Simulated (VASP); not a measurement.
# Ga2AgAs2 in VASP: single point with PBE

Aim: the single point of Ga2AgAs2 with PBE.

Everything below comes from runs of VASP 6.6.1. Logs are shortened: lines on timing, memory, paths and dates and some standing lists are left out, and cuts for length are marked.

### Step 1. The cell of the first run

The cell holds a slab with vacuum, 5 atoms: a = 4.063 Å, b = 4.063 Å, c = 19.890 Å, α = 90.00°, β = 90.00°, γ = 90.00°.

### Step 2. Single point, PBE, collinear spin

INCAR

```
SYSTEM = Ga2AgAs2
ALGO = Normal
DIPOL = 0.5 0.5 0.342
EDIFF = 1E-6
ENCUT = 520
GGA = PE
IDIPOL = 3
ISIF = 2
ISMEAR = 0
ISPIN = 2
LASPH = .True.
LCHARG = .False.
LDIPOL = .True.
LMAXMIX = 4
LORBIT = 11
LREAL = .False.
LWAVE = .False.
MAGMOM = 0 0 0 0 1
NBANDS = 36
NELM = 150
PREC = Accurate
SIGMA = 0.05
```

KPOINTS

```
k-points
0
Gamma
  7 7 1
  0 0 0
```

POSCAR

```
Ga2AgAs2
1.0
    4.0629609260      0.0000000000      0.0000000000
    0.0000000000      4.0629609260      0.0000000000
    0.0000000000      0.0000000000     19.8904986549
As Ga Ag
2 2 1
Direct
    0.0000000000      0.5000000000      0.2011010417
    0.5000000000      0.0000000000      0.3511019678
    0.5000000000      0.5000000000      0.2733201266
    0.0000000000      0.0000000000      0.4291149631
    0.5000000000      0.5000000000      0.4541318121
```

Potentials or basis: VASP PAW PBE potentials, release 64 (As, Ga_d, Ag).

The run is started by

```bash
$ cat potpaw_PBE.64/As/POTCAR potpaw_PBE.64/Ga_d/POTCAR potpaw_PBE.64/Ag/POTCAR > POTCAR
$ mpirun -np 1 vasp_std > vasp.out
```

OUTCAR:

```text
SYSTEM = Ga2AgAs2
   EDIFF = 1E-6
   ENCUT = 520
   GGA = PE
   ISIF = 2
   ISMEAR = 0
   ISPIN = 2
   LASPH = .True.
   LORBIT = 11
   LREAL = .False.
   NELM = 150
   PREC = Accurate

 ion  position               nearest neighbor table
   1  0.000  0.500  0.201-   3 2.49   3 2.49
   2  0.500  0.000  0.351-   3 2.55   3 2.55   4 2.56   4 2.56   5 2.89   5 2.89
   3  0.500  0.500  0.273-   1 2.49   1 2.49   2 2.55   2 2.55
   4  0.000  0.000  0.429-   2 2.56   2 2.56   5 2.92   5 2.92   5 2.92   5 2.92
   5  0.500  0.500  0.454-   2 2.89   2 2.89   4 2.92   4 2.92   4 2.92   4 2.92

  LATTYP: Found a simple tetragonal cell.
 ALAT       =     4.0629609260
 C/A-ratio  =     4.8955673011

  Lattice vectors:

 A1 = (   4.0629609260,   0.0000000000,   0.0000000000)
 A2 = (   0.0000000000,   4.0629609260,   0.0000000000)
 A3 = (   0.0000000000,   0.0000000000,  19.8904986549)

Analysis of symmetry for initial positions (statically):
=====================================================================
 Subroutine PRICEL returns:
 Original cell was already a primitive cell.

 Routine SETGRP: Setting up the symmetry group for a
 simple tetragonal supercell.

 Subroutine GETGRP returns: Found  4 space group operations
 (whereof  4 operations were pure point group operations)
 out of a pool of 16 trial point group operations.

The static configuration has the point symmetry C_2v.

Analysis of symmetry for dynamics (positions and initial velocities):
=====================================================================
 Subroutine PRICEL returns:
 Original cell was already a primitive cell.

 Routine SETGRP: Setting up the symmetry group for a
 simple tetragonal supercell.

 Subroutine GETGRP returns: Found  4 space group operations
 (whereof  4 operations were pure point group operations)
 out of a pool of 16 trial point group operations.

The dynamic configuration has the point symmetry C_2v.

Analysis of structural, dynamic, and magnetic symmetry:
=====================================================================
 Subroutine PRICEL returns:
 Original cell was already a primitive cell.

 Routine SETGRP: Setting up the symmetry group for a
 simple tetragonal supercell.

 Subroutine GETGRP returns: Found  4 space group operations
 (whereof  4 operations were pure point group operations)
 out of a pool of 16 trial point group operations.

The overall configuration has the point symmetry C_2v.

 Subroutine INISYM returns: Found  4 space group operations
 (whereof  4 operations are pure point group operations),
 and found     1 'primitive' translations

----------------------------------------------------------------------------------------

                                     Primitive cell

  volume of cell :     328.3454

  direct lattice vectors                    reciprocal lattice vectors
     4.062960926  0.000000000  0.000000000     0.246125921  0.000000000  0.000000000
     0.000000000  4.062960926  0.000000000     0.000000000  0.246125921  0.000000000
     0.000000000  0.000000000 19.890498655     0.000000000  0.000000000  0.050275260

  length of vectors
     4.062960926  4.062960926 19.890498655     0.246125921  0.246125921  0.050275260

  position of ions in fractional coordinates (direct lattice)
     0.000000000  0.500000000  0.201101042
     0.500000000  0.000000000  0.351101968
     0.500000000  0.500000000  0.273320127
     0.000000000  0.000000000  0.429114963
     0.500000000  0.500000000  0.454131812

  ion indices of the primitive-cell ions
   primitive index   ion index
                 1           1
                 2           2
                 3           3
                 4           4
                 5           5

----------------------------------------------------------------------------------------

 KPOINTS: k-points

Automatic generation of k-mesh.
 Grid dimensions read from file:
 generate k-points for:    7    7    1

[... 34 lines left out ...]
 -0.285714  0.428571  0.000000      4.000000
  0.428571  0.428571  0.000000      4.000000
   k-points           NKPTS =     16   k-points in BZ     NKDIM =     16   number of bands    NBANDS=     36
   number of dos      NEDOS =    301   number of ions     NIONS =      5
   total plane-waves  NPLWV = 135000
   dimension x,y,z NGX =    30 NGY =   30 NGZ =  150
   dimension x,y,z NGXF=    60 NGYF=   60 NGZF=  300
   ions per type =               2   2   1
   NGX,Y,Z   is equivalent  to a cutoff of  12.28, 12.28, 12.54 a.u.
   NGXF,Y,Z  is equivalent  to a cutoff of  24.55, 24.55, 25.07 a.u.
 SYSTEM =  Ga2AgAs2
   PREC   = accura    normal or accurate (medium, high low for compatibility)
   ISTART =      0    job   : 0-new  1-cont  2-samecut
   ICHARG =      2    charge: 1-file 2-atom 10-const
   ISPIN  =      2    spin polarized calculation?
   LNONCOLLINEAR =      F non collinear calculations
   LSORBIT =      F    spin-orbit coupling
   LASPH  =      T    aspherical Exc in radial PAW
   ENCUT  =  520.0 eV  38.22 Ry    6.18 a.u.   7.55  7.55 36.98*2*pi/ulx,y,z
   NELM   =    150;   NELMIN=  2; NELMDL= -5     # of ELM steps
   EDIFF  = 0.1E-05   stopping-criterion for ELM
   LREAL  =      F    real-space projection
   EDIFFG = 0.1E-04   stopping-criterion for IOM
   NSW    =      0    number of steps for IOM
   IBRION =     -1    ionic relax: 0-MD 1-quasi-New 2-CG
   NFREE  =      0    steps in history (QN), initial steepest desc. (CG)
   ISIF   =      2    stress and relaxation
   ISYM   =      2    0-nonsym 1-usesym 2-fastsym
   POTIM  = 0.5000    time-step for ionic-motion
   TEBEG  =    0.0;   TEEND  =   0.0 temperature during run
   PSTRESS=    0.0 pullay stress
   NELECT =      47.0000    total number of electrons
   NUPDOWN=      -1.0000    fix difference up-down
   EMIN   =  10.00;   EMAX   =-10.00  energy-range for DOS
   EFERMI =   0.00;   METHOD = LEGACY
   ISMEAR =     0;   SIGMA  =   0.05  broadening in eV -4-tet -1-fermi 0-gaus
   EFERMI_NEDOS =   21; number of points for ismear=-14 and -15
   IALGO  =     38    algorithm
   IMIX   =      4    mixing-type and parameters
     AMIX     =   0.40;   BMIX     =  1.00
     AMIX_MAG =   1.60;   BMIX_MAG =  1.00
  volume/ion in A,a.u.               =      65.67       443.16
  Fermi-wavevector in a.u.,A,eV,Ry     =   0.856375  1.618313  9.978207  0.733378
  Thomas-Fermi vector in A             =   1.973267
   LORBIT       =     11    0 simple, 1 ext, 2 COOP (PROOUT), +10 PAW based schemes
   GGA     = PE    functional components
   LHFCALC =     F    Hartree Fock is set to
   AEXX    =    0.0000 exact exchange contribution
   IVDW    =     0    specifies the selected vdW correction
   LEPSILON=     F    determine dielectric tensor
   LRPA    =     F    only Hartree local field effects (RPA)
 spin polarized calculation
 Gauss-broadening in eV      SIGMA  =   0.05
  energy-cutoff  :      520.00
  volume of cell :      328.35
 maximum number of plane-waves:      8887
 NGX is ok and might be reduce to    30

 dipolmoment           0.000000      0.000000      0.000014 electrons x Angstroem

 number of electron      47.0000024 magnetization       0.0000321

 dipolmoment           0.000000      0.000000     -0.093124 electrons x Angstroem

 Free energy of the ion-electron system (eV)
  ---------------------------------------------------
  ext. energy  EPLUGINS =         0.00000000
  ---------------------------------------------------
  free energy    TOTEN  =       -16.27203331 eV

  energy without entropy =      -16.26811020  energy(sigma->0) =      -16.27007175

 E-fermi :  -1.8150     XC(G=0):  -4.1916

 val. band max:       -1.8226768829   @ k =   0.0000   0.2857   0.0000
 cond. band min:      -1.7886259792   @ k =  -0.1429   0.2857   0.0000
 fundamental gap:      0.0340509037
 Fermi energy:        -1.8150045641

 spin component 1

 k-point     1 :       0.0000    0.0000    0.0000
  band No.  band energies     occupation
      1     -16.6851      1.00000
      2     -16.6474      1.00000
      3     -16.6392      1.00000
      4     -16.6331      1.00000
      5     -16.6285      1.00000
      6     -16.3306      1.00000
[... 597 lines left out ...]
     34       5.8142      0.00000
     35       5.9710      0.00000
 Fermi energy:        -1.8150045641

 spin component 2

 k-point     1 :       0.0000    0.0000    0.0000
  band No.  band energies     occupation
      1     -16.6851      1.00000
      2     -16.6474      1.00000
      3     -16.6392      1.00000
      4     -16.6331      1.00000
      5     -16.6285      1.00000
      6     -16.3306      1.00000
[... 597 lines left out ...]
     34       5.8127      0.00000
     35       5.9601      0.00000
 [bands above 35 left out]

------------------------ aborting loop because EDIFF is reached ----------------------------------------

 vacuum level on the upper side and lower side of the slab       (xc-potential included)        -0.496         0.498

  FORCE on cell =-STRESS in cart. coord.  units (eV):
  Direction    XX          YY          ZZ          XY          YZ          ZX
  --------------------------------------------------------------------------------------
  -------------------------------------------------------------------------------------
  Total       -3.6396576     -2.8802638     -0.4648082      0.0000000      0.0000000      0.0000000
  in kB      -17.7598851    -14.0543863     -2.2680541      0.0000000      0.0000000      0.0000000
  external PRESSURE =     -11.3607752 kB  Pullay stress =       0.0000000 kB

 VOLUME and BASIS-vectors are now :
 -----------------------------------------------------------------------------
  energy-cutoff  :      520.00
  volume of cell :      328.35
      direct lattice vectors                 reciprocal lattice vectors
     4.062960926  0.000000000  0.000000000     0.246125921  0.000000000  0.000000000
     0.000000000  4.062960926  0.000000000     0.000000000  0.246125921  0.000000000
     0.000000000  0.000000000 19.890498655     0.000000000  0.000000000  0.050275260

 POSITION                                       TOTAL-FORCE (eV/Angst)
 -----------------------------------------------------------------------------------
      0.00000      2.03148      4.00000         0.000000      0.000000      0.456637
      2.03148      0.00000      6.98359         0.000000      0.000000      0.090319
      2.03148      2.03148      5.43647         0.000000      0.000000     -0.563994
      0.00000      0.00000      8.53531         0.000000      0.000000      0.010435
      2.03148      2.03148      9.03291         0.000000      0.000000      0.006604
 -----------------------------------------------------------------------------------
    total drift:                                0.000000      0.000000     -0.001074

  FREE ENERGIE OF THE ION-ELECTRON SYSTEM (eV)
  ---------------------------------------------------
  free  energy   TOTEN  =       -16.2720333111 eV

  energy  without entropy=      -16.2681101982  energy(sigma->0) =      -16.27007175

 vacuum level on the upper side and lower side of the slab         2.642         3.663

 total charge

# of ion       s       p       d       tot
------------------------------------------
    1        1.290   1.343   0.016   2.649
    2        1.247   1.469   0.036   2.752
    3        0.918   0.702   9.978  11.598
    4        0.938   0.603   9.952  11.493
    5        0.361   0.177   9.208   9.747
--------------------------------------------------
tot          4.754   4.295  29.190  38.239

 magnetization (x)

# of ion       s       p       d       tot
------------------------------------------
    1       -0.000   0.000  -0.000   0.000
    2        0.000   0.000   0.000   0.000
    3       -0.000  -0.000   0.000  -0.000
    4       -0.000  -0.000   0.000  -0.000
    5        0.000   0.000  -0.000   0.000
--------------------------------------------------
tot         -0.000   0.000  -0.000   0.000
```

Run time: 12 min. Hardware: 1 thread of Intel Xeon 8481C, shared host; peak memory 0.65 GiB.

Results:

```
Free energy                                           : -16.2720 eV
Largest force                                         : 0.564 eV/Å
Net moment                                            : 0.00 μB per cell
Valence electrons inside the program's atomic spheres : As 2.65, 2.75; Ga 11.60, 11.49; Ag 9.75
```

Forces on the atoms (eV/Å):
```
As   0.000  0.000  0.457
As   0.000  0.000  0.090
Ga   0.000  0.000 -0.564
Ga   0.000  0.000  0.010
Ag   0.000  0.000  0.007
```

Levels at points of the mesh, in eV from the Fermi level:
Spin up:
| k point | band 19 | band 20 | band 21 | band 22 | band 23 | band 24 | band 25 | band 26 | band 27 | band 28 |
| --- | --- | --- | --- | --- | --- | --- | --- | --- | --- | --- |
| (0.00, 0.00, 0.00) | -2.89 | -1.73 | -1.48 | -0.50 | -0.26 | 0.67 | 1.46 | 1.76 | 2.53 | 2.92 |
Spin down:
```
           k point  band 20  band 21  band 22  band 23  band 24  band 25  band 26  band 27
(0.00, 0.00, 0.00)    -1.73    -1.48    -0.50    -0.26     0.67     1.46     1.76     2.53
```
